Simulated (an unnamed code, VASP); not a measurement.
## Two plane-wave programs on Si5F

```
Si F
1.0
     3.86783    0.00000    0.00000
    -1.93391    3.34964    0.00000
     0.00000    0.00000   30.64175
Si F
10 2
Direct
  0.00000 0.00000 0.28209
  0.66667 0.33333 0.30681
  0.66667 0.33333 0.38415
  0.33333 0.66667 0.40989
  0.33333 0.66667 0.48714
  0.00000 0.00000 0.51286
  0.00000 0.00000 0.59011
  0.66667 0.33333 0.61585
  0.66667 0.33333 0.69319
  0.33333 0.66667 0.71791
  0.33333 0.66667 0.77079
  0.00000 0.00000 0.22921
```

Alike in both runs: task single point; functional PBE; k mesh 12 × 12 × 1; occupations gaussian, width 0.03 eV; no spin polarisation.

|  | VASP | unnamed code |
| --- | --- | --- |
| version | VASP 6.6.1 | unnamed code |
| potentials or method | VASP PAW PBE potentials, release 64 (Si, F) | scalar-relativistic, plane waves, PAW |
| plane-wave cutoff (eV) | 520 | 420 |
| valence electrons in the cell | 54 | 54 |

VASP gave:

```
gap on the k mesh at the Fermi level (eV) : 0.80
least direct gap on the mesh (eV)         : 1.42
rms of the force components (eV/Å)        : 0.070
```

**Question.** What did the unnamed code give for the same quantities?

**Answer.** gap on the k mesh at the Fermi level (eV): 0.79; least direct gap on the mesh (eV): 1.41; rms of the force components (eV/Å): 0.001.

Atom by atom the forces differ by 0.070 eV/Å (rms over components). With one functional, cell and mesh, what is left measures potentials, basis and numerics. The unnamed code's warnings: xc potential rough in thin density.

How long it took:

|  | VASP | unnamed code |
| --- | --- | --- |
| wall time | not given | 35 s |
| run on | 1 core | 2 threads |
| processor | virtual AMD Turin | Arm Neoverse N1 |
| launch command | `mpirun -np 1 vasp_std > vasp.out` | `dft run input.yaml --threads 2 --pin off --max-ram 5120MiB --backend cpu --events-out ev --progress --plain --runs-dir out` |

Each run was timed once on a host shared with other jobs, which can slow it. A time includes anything else that the run computed. The unnamed code was a development build. These times show the scale of the cost.
